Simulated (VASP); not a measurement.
TlCl, 2 atoms in the cell. The structure is cubic, space group Pm-3m (No. 221). The conventional cell has a = 3.995 Å, b = 3.995 Å, c = 3.995 Å, α = 90.00°, β = 90.00°, γ = 90.00°. Tl (site symmetry m-3m) has 8 Cl at 3.46 Å and 6 Tl at 3.99 Å within 4.5 Å. Within 4.5 Å of Cl (site symmetry m-3m) lie 8 Tl at 3.46 Å and 6 Cl at 3.99 Å. 

| Property | Result |
| --- | --- |
| Program | VASP 6.6.1 |
| Task | single point |
| Functional | PBE |
| Dispersion | D3(BJ) |
| Potentials or basis | VASP PAW PBE potentials, release 64 (Tl_d, Cl) |
| Cutoff | 500 eV |
| k mesh | 8 × 8 × 8 |
| Occupations | gaussian, width 0.02 eV |
| Spin | no spin polarisation |
| Dipole correction | no |
| Further INCAR settings | ALGO = Normal; EDIFF = 1e-06; NBANDS = 17 |

Potentials or basis: VASP PAW PBE potentials, release 64 (Tl_d, Cl).

Command:

```console
$ cat potpaw_PBE.64/Tl_d/POTCAR potpaw_PBE.64/Cl/POTCAR > POTCAR
$ mpirun -np 1 vasp_std > vasp.out
```

Hardware: 1 thread of Intel(R) Xeon(R) Platinum 8488C (Sapphire Rapids), with other jobs on the host.

Estimate the wall time of this run.

Run time: 18 s on 1 thread of Intel(R) Xeon(R) Platinum 8488C (Sapphire Rapids) (shared host), peak memory 0.19 GiB. Counts: scf iterations 14, k points 35.
